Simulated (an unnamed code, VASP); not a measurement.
## Si in VASP and in the unnamed code

The input INCAR:

```
SYSTEM = Si
ALGO     = Normal         ! electronic algorithm
EDIFF    = 1E-7           ! SCF threshold, eV
EDIFFG   = -0.04          ! ionic threshold
ENCUT    = 600            ! plane-wave cutoff, eV
GGA      = PE             ! functional
IBRION   = 2              ! ionic algorithm
ISIF     = 3              ! what is computed and relaxed
ISMEAR   = 0              ! smearing method
LASPH    = .True.         ! aspherical terms in the spheres
LCHARG   = .False.        ! write CHGCAR
LREAL    = .False.        ! projectors in reciprocal space
LWAVE    = .False.        ! write WAVECAR
NELM     = 80             ! most SCF steps
NSW      = 90             ! ionic steps
PREC     = Accurate       ! precision mode
SIGMA    = 0.1            ! smearing width, eV
```

Contents of KPOINTS:

```
k-points
0
Gamma
  3 3 3
  0 0 0
```

Contents of POSCAR:

```
Si
1.0
    5.2507539600      3.0315242100      3.1223305900
   -5.2507539600      3.0315242100      3.1223305900
    0.0000000000     -6.0630484200      3.1223305900
Si
12
Direct
    0.3794981200      0.6670631400      0.1776340500
    0.1776340500      0.3794981200      0.6670631400
    0.6670631400      0.1776340500      0.3794981200
    0.1776340500      0.6670631400      0.3794981200
    0.6670631400      0.3794981200      0.1776340500
    0.3794981200      0.1776340500      0.6670631400
    0.1879631500      0.9833119500      0.3904604900
    0.3904604900      0.1879631500      0.9833119500
    0.9833119500      0.3904604900      0.1879631500
    0.3904604900      0.9833119500      0.1879631500
    0.9833119500      0.1879631500      0.3904604900
    0.1879631500      0.3904604900      0.9833119500
```

Input for the unnamed code:

```yaml
crystal:
  lattice:
    - [5.25075396, 3.03152421, 3.12233059]
    - [-5.25075396, 3.03152421, 3.12233059]
    - [0.0, -6.06304842, 3.12233059]
  atoms:
    - { symbol: Si, position: [0.37949812, 0.66706314, 0.17763405] }
    - { symbol: Si, position: [0.17763405, 0.37949812, 0.66706314] }
    - { symbol: Si, position: [0.66706314, 0.17763405, 0.37949812] }
    - { symbol: Si, position: [0.17763405, 0.66706314, 0.37949812] }
    - { symbol: Si, position: [0.66706314, 0.37949812, 0.17763405] }
    - { symbol: Si, position: [0.37949812, 0.17763405, 0.66706314] }
    - { symbol: Si, position: [0.18796315, 0.98331195, 0.39046049] }
    - { symbol: Si, position: [0.39046049, 0.18796315, 0.98331195] }
    - { symbol: Si, position: [0.98331195, 0.39046049, 0.18796315] }
    - { symbol: Si, position: [0.39046049, 0.98331195, 0.18796315] }
    - { symbol: Si, position: [0.98331195, 0.18796315, 0.39046049] }
    - { symbol: Si, position: [0.18796315, 0.39046049, 0.98331195] }
basis:
  ecutwfc: 420
kpoints:
  mp_grid: { grid: [3, 3, 3] }
hamiltonian:
  xc: pbe
scf:
  occupations: { method: gaussian, width: 0.1 }
  lower_state_search: "off"
output:
  forces: true
  stress: true
  eigenvalues: true
relax:
  adjacent_minimum: "off"
  f_tol: 0.04
  max_steps: 70
  cell: { stress_tol: 0.4 }
```

Alike in both runs: task relaxation of cell and atoms; functional PBE; k mesh 3 × 3 × 3; occupations gaussian, width 0.1 eV; no spin polarisation.

```csv
,VASP,unnamed code
version,VASP 6.6.1,unnamed code
potentials or method,"VASP PAW PBE potentials, release 64 (Si), cutoff 600 eV","scalar-relativistic, plane waves, PAW"
valence electrons in the cell,48,48
```

|  | VASP | unnamed code | unnamed code less VASP |
| --- | --- | --- | --- |
| gap on the k mesh at the Fermi level, each at its own relaxed structure (eV) | 0.77 | 0.75 | -0.021 |
| relaxed volume (Å³/atom) | 29.68 | 29.62 | -0.062 |
| relaxed cell length with the largest relative difference (Å) | 7.121 | 7.122 | +0.0002 |

Noted on VASP's run: the volume moved by over 15 %.

Time and hardware:

- unnamed code: 23 s of wall time on 1 thread of an Intel Xeon 6975P-C (Granite Rapids), started by `dft run input.yaml --threads 1 --pin off --max-ram 2560MiB --backend cpu --events-out ev --progress --plain --runs-dir out`.

Each run was timed once on a host shared with other jobs, which can slow it. The unnamed code's time covers its whole relaxation, of 7 steps. The unnamed code was a development build.
